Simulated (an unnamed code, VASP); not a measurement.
One calculation of AlN, two programs

```xyz
4
Lattice="3.1211 0.0000 0.0000 -1.5605 2.7029 0.0000 0.0000 0.0000 17.5000" Properties=species:S:1:pos:R:3 pbc="T T T"
Al    0.0000    1.8020    4.5000
Al    4.1614   -0.6007    8.2700
N     1.5605    0.9010    4.5000
N     2.6009    0.3003    8.2700
```

Alike in both runs: task single point; functional PBE; dispersion D3(BJ); k mesh 9 × 9 × 1; occupations gaussian, width 0.05 eV; no spin polarisation.

```csv
,VASP,unnamed code
version,VASP 6.6.1,unnamed code
potentials or method,"VASP PAW PBE potentials, release 64 (Al, N), cutoff 520 eV","scalar-relativistic, plane waves, PAW"
valence electrons in the cell,16,16
```

```tsv
	VASP	unnamed code	unnamed code less VASP
gap on the k mesh at the Fermi level (eV)	2.43	2.43	-0.002
least direct gap on the mesh (eV)	3.22	3.22	-0.004
rms of the force components (eV/Å)	0.042	0.042	-0.0002
```

Run times:

- unnamed code: 6.7 s of wall time on 1 thread of an Intel Xeon Platinum 8259CL (Skylake/Cascade Lake), started by `dft run input.yaml --threads 1 --pin off --max-ram 3072MiB --backend cpu --events-out ev --progress --plain --runs-dir out`.

Each run was timed once on a shared host, so it is rough. A time includes anything else that the run computed. The unnamed code was a development build.
